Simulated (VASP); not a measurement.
System: Sb, a slab with vacuum.

```
Sb
1.0
     4.12337    0.00000    0.00000
    -2.06168    3.57094    0.00000
     0.00000    0.00000   23.26640
Sb
2
Direct
  0.33333 0.66667 0.53510
  0.00000 0.00000 0.46490
```

Base run:

| Property | Result |
| --- | --- |
| Program | VASP 6.6.1 |
| Functional | LDA |
| Potentials or basis | VASP PAW LDA potentials, release 64 (Sb) |
| Cutoff | 400 eV |
| k mesh | 9 × 9 × 1 |
| Occupations | gaussian, width 0.02 eV |
| Spin | no spin polarisation |

Its results: band gap on the k mesh 1.26 eV (least direct gap 1.46 eV); largest force 0.332 eV/Å.

Question: The run is repeated on the same cell with these changes: functional from LDA to PBE; potentials or basis from VASP PAW LDA potentials, release 64 (Sb) to VASP PAW PBE potentials, release 64 (Sb). What comes out?

Answer: Band gap on the k mesh 1.32 eV (least direct gap 1.56 eV); largest force 0.085 eV/Å.

Caveats: spin-orbit coupling is left out, which moves the levels of the heavy elements.

A k mesh can miss the band edges.

Wall time of the runs with 2 atoms in the input: PBE single point, 50 s; LDA single point, 60 s. They ran on one MPI rank of Intel Xeon 8481C. Launch command: `mpirun -np 1 vasp_std > vasp.out`. Each time covers all that its run computed. The hosts were shared with other jobs.
